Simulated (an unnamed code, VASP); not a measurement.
**B in VASP and in the unnamed code**

```
B
1.0
     1.76154    0.00000    0.00000
    -0.88077    1.52554    0.00000
     0.00000    0.00000    7.20111
B
2
Direct
  0.33333 0.66667 0.25000
  0.66667 0.33333 0.75000
```

Alike in both runs: task single point; functional LDA; k mesh 24 × 24 × 5; occupations fermi-dirac, width 0.1 eV; no spin polarisation.

|  | VASP | unnamed code |
| --- | --- | --- |
| version | VASP 6.6.1 | unnamed code |
| potentials or method | VASP PAW LDA potentials, release 64 (B), cutoff 520 eV | plane waves (420 eV) with PAW, scalar-relativistic |
| valence electrons in the cell | 6 | 6 |

```csv
,VASP,unnamed code,unnamed code less VASP
pressure (GPa),-18.8,-18.9,-0.03
"traceless stress, the component that is largest in VASP (GPa)",17.59,17.71,+0.124
```

LDA's correlation is that of Perdew and Zunger in VASP and of Perdew and Wang (1992) in the unnamed code.

Run times:

- unnamed code: 1.3 s of wall time on 2 threads of an Arm Neoverse V1.

Each run was timed once on a shared host, so it is rough. A time includes anything else that the run computed. The unnamed code was a development build.
